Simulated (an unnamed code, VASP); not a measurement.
Two plane-wave programs on InAs

```xyz
2
Lattice="0.0000 2.8773 2.8773 2.8773 0.0000 2.8773 2.8773 2.8773 0.0000" Properties=species:S:1:pos:R:3 pbc="T T T"
In    2.8773    2.8773    2.8773
As    0.0000    0.0000    0.0000
```

Alike in both runs: task single point; functional r2SCAN0; k mesh 4 × 4 × 4; occupations fermi-dirac, width 0.05 eV; no spin polarisation.

|  | VASP | unnamed code |
| --- | --- | --- |
| version | VASP 6.6.1 | unnamed code |
| potentials or method | VASP PAW PBE potentials, release 64 (In_d, As) | unnamed-code PAW |
| plane-wave cutoff (eV) | 520 | 500 |
| valence electrons in the cell | 18 | 28 |

```tsv
	VASP	unnamed code	unnamed code less VASP
gap on the k mesh at the Fermi level (eV)	none	none	-
pressure (GPa)	-3.6	-3.4	+0.24
```

VASP's potentials were made for PBE, not for r2SCAN0. A gap of «none» marks a metal or a gap that the smearing closes. VASP's potentials hold 18 valence electrons a cell and the unnamed code's 28, so a difference there can come from the potentials and not from the codes.

The k mesh is coarse, so the values compare programs but aren't converged.

Run times:

- unnamed code: 20 s of wall time on 1 NVIDIA H100 GPU, with 2 threads of an AMD EPYC 7R13 (Zen 3).

Each run was timed once on a shared host, so it is rough. A time includes anything else that the run computed. The unnamed code was a development build.
